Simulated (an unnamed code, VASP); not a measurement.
# NbTe3: VASP beside the unnamed code

```
CELL_PARAMETERS angstrom
9.79358 0.00000 0.00000
-4.89679 8.48149 0.00000
0.00000 0.00000 3.43528
ATOMIC_POSITIONS crystal
Nb 0.33333 0.66667 0.25000
Nb 0.66667 0.33333 0.75000
Te 0.79498 0.58997 0.25000
Te 0.20502 0.79498 0.75000
Te 0.41003 0.20502 0.25000
Te 0.20502 0.41003 0.75000
Te 0.79498 0.20502 0.25000
Te 0.58997 0.79498 0.75000
```

Alike in both runs: task relaxation of cell and atoms; functional PBE; k mesh 6 × 6 × 12; occupations gaussian, width 0.1 eV; no spin polarisation.

|  | VASP | unnamed code |
| --- | --- | --- |
| version | VASP 6.6.1 | unnamed code |
| potentials or method | VASP PAW PBE potentials, release 64 (Nb_sv, Te) | scalar-relativistic, plane waves, PAW |
| plane-wave cutoff (eV) | 600 | 420 |
| valence electrons in the cell | 62 | 122 |

The unnamed code gave:

```
gap on the k mesh at the Fermi level, each at its own relaxed structure (eV)  : none
relaxed volume (Å³/atom)                                                      : 36.44
relaxed length of the cell vector where the two differ most in proportion (Å) : 3.430
```

**Question.** Estimate VASP's values.

**Answer.** gap on the k mesh at the Fermi level, each at its own relaxed structure (eV): none; relaxed volume (Å³/atom): 36.44; relaxed length of the cell vector where the two differ most in proportion (Å): 3.428.

A gap of «none» marks a metal or a gap that the smearing closes. VASP's potentials hold 62 valence electrons a cell and the unnamed code's 122, so a difference there can come from the potentials and not from the codes. The unnamed code's warnings: xc potential rough in thin density.

Neither program's run includes spin-orbit coupling.

Time and hardware:

|  | VASP | unnamed code |
| --- | --- | --- |
| wall time | not given | 9.7 min |
| run on | 1 core | 1 thread |
| processor | AMD EPYC 7R13 (Zen 3) | AMD EPYC 7R43 (Zen 3) |
| launch command | `mpirun -np 1 vasp_std > vasp.out` | `dft run input.yaml --threads 1 --pin off --max-ram 2560MiB --backend cpu --events-out ev --progress --plain --runs-dir out` |

Each time is that of a single run on a shared host, so it is rough. The unnamed code's time covers its whole relaxation, of 6 steps. The unnamed code was a development build. These times show the scale of the cost.
